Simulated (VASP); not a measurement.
Write the native input for VASP 6.6.1 that does the following.

- Task: electric field gradients
- Functional: PBEsol
- Potentials or basis: VASP PAW PBE potentials, release 64 (Fe)
- Cutoff: 520 eV
- k mesh: 17 × 17 × 10
- Occupations: fermi-dirac, width 0.08 eV
- Spin: no spin polarisation
- Dipole correction: no
- Further INCAR settings: ALGO = Normal; EDIFF = 1e-08; NBANDS = 15

The structure of Fe lies in POSCAR:

```
Fe
1.0
    2.4341575853      0.0000000000      0.0000000000
   -1.2170787927      2.1080423057      0.0000000000
    0.0000000000      0.0000000000      3.7650957806
Fe
2
Direct
    0.3333333333      0.6666666667      0.2500000000
    0.6666666667      0.3333333333      0.7500000000
```

This cell differs from its parent crystal: zz strain of -2 %.

One way to write it, as run:

INCAR

```
SYSTEM = Fe
PREC = Accurate ; ENCUT = 520
EDIFF = 1E-8 ; ISMEAR = -1
SIGMA = 0.08 ; LREAL = .False.
LASPH = .True. ; NELM = 100
ALGO = Normal ; ISIF = 2
LWAVE = .False. ; LCHARG = .False.
GGA = PS ; LEFG = .True.
NBANDS = 15
```

KPOINTS

```
regular mesh
0
Gamma
  17 17 10
  0 0 0
```

Potentials or basis: VASP PAW PBE potentials, release 64 (Fe).

The run is started by

```sh
$ cat potpaw_PBE.64/Fe/POTCAR > POTCAR
$ mpirun -np 1 vasp_std > vasp.out
```

Results of the run:

```json
{
 "Pressure": "5.4 GPa",
 "Band gap on the k mesh": "zero (band 8 reaches 8.21 eV, above the bottom of band 9 at 6.29 eV)"
}
```

Caveat: the cell differs from its parent crystal (zz strain of -2 %); without QUAD_EFG the Cq values of the log hold for a quadrupole moment of 1 mb, not for the nuclei; the PAW data sets were made with another functional, which shifts forces and pressure a little; the run has no spin polarisation.

Run time: 40 s on 1 thread of Intel Xeon 6975P-C, on a shared host, peak memory 0.16 GiB.
